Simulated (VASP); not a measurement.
Set up this calculation in VASP 6.6.1, as the native input.

```
Task                   : single point
Functional             : PBE
Potentials or basis    : VASP PAW PBE potentials, release 64 (V_sv, As, S)
Cutoff                 : 500 eV
k mesh                 : 4 × 4 × 4
Occupations            : gaussian, width 0.1 eV
Spin                   : collinear spin, ferromagnetic start
Starting moments       : [2.0, 0.0, 0.0, 0.0, 0.0] μB
Dipole correction      : no
Further INCAR settings : ALGO = Normal; EDIFF = 1e-06; NBANDS = 30
```

The structure of VAsS3 lies in POSCAR:

```
VAsS3
1.0
    4.3479833668      0.0000000000      0.0000000000
    0.0000000000      4.3479833668      0.0000000000
    0.0000000000      0.0000000000      4.4024693739
V As S
1 1 3
Direct
    0.0000000000      0.0000000000      0.0000000000
    0.5000000000      0.5000000000      0.5150000000
    0.5000000000      0.5000000000      0.9750000000
    0.0000000000      0.5000000000      0.4850000000
    0.5000000000      0.0000000000      0.4850000000
```

These files were run (other wordings do the same):

INCAR

```
PREC = Accurate ; ENCUT = 500
EDIFF = 1E-6 ; ISMEAR = 0
SIGMA = 0.1 ; LREAL = F
LASPH = T ; NELM = 200
ALGO = Normal ; ISIF = 2
LWAVE = F ; LCHARG = T
ISPIN = 2 ; MAGMOM = 2 0 0 0 0
LORBIT = 11 ; LMAXMIX = 4
GGA = PE ; LELF = T
LVHAR = T ; NBANDS = 30
GGA_COMPAT = F
```

KPOINTS

```
Automatic mesh
0
Gamma
  4 4 4
```

Potentials or basis: VASP PAW PBE potentials, release 64 (V_sv, As, S).

Run with:

```bash
$ cat potpaw_PBE.64/V_sv/POTCAR potpaw_PBE.64/As/POTCAR potpaw_PBE.64/S/POTCAR > POTCAR
$ mpirun -np 1 vasp_std > vasp.out
```

Results of the run:

The pressure is 24.1 GPa and the largest force is 3.240 eV/Å. The net moment is 2.72 μB per cell. The site moments are V +2.71; As +0.03; S -0.14, -0.12 (each value once) μB and the valence electrons inside the program's atomic spheres are V 11.13; As 3.01; S 3.80, 3.77 (each value once).

Caveat: the k points lie up to 0.36 Å⁻¹ apart; forces of over 1 eV/Å act on the atoms, so gaps and moduli don't describe the material at rest.

Run time: 73 s on 1 thread of Intel Xeon 8481C, with other jobs on the host, peak memory 0.24 GiB.
